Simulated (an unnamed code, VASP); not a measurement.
**One calculation of KBr, two programs**

```
K Br
1.0
     4.55930    0.00000    0.00000
    -2.27965    3.94847    0.00000
     0.00000    0.00000    8.02006
K Br
2 2
Direct
  0.00000 0.00000 0.00000
  0.00000 0.00000 0.50000
  0.33333 0.66667 0.25000
  0.66667 0.33333 0.75000
```

Alike in both runs: task single point; functional PBE; k mesh 6 × 6 × 4; no spin polarisation.

|  | VASP | unnamed code |
| --- | --- | --- |
| version | VASP 6.6.1 | unnamed code |
| potentials or method | VASP PAW PBE potentials, release 64 (K_sv, Br) | plane waves, PAW |
| plane-wave cutoff (eV) | 520 | 420 |
| occupations | gaussian, width 0.01 eV | fixed |
| valence electrons in the cell | 32 | 32 |

|  | VASP | unnamed code | unnamed code less VASP |
| --- | --- | --- | --- |
| gap on the k mesh at the Fermi level (eV) | 4.35 | 4.35 | +0.002 |
| pressure (GPa) | 0.7 | 0.7 | -0.04 |

Time and hardware:

- unnamed code: 2.8 s of wall time on 2 threads of an Arm Neoverse V1, started by `dft run input.yaml --threads 2 --pin off --max-ram 2764MiB --backend cpu --events-out ev --progress --plain --runs-dir out`.

Each time is that of a single run on a shared host, so it is rough. A time includes anything else that the run computed. The unnamed code was a development build.
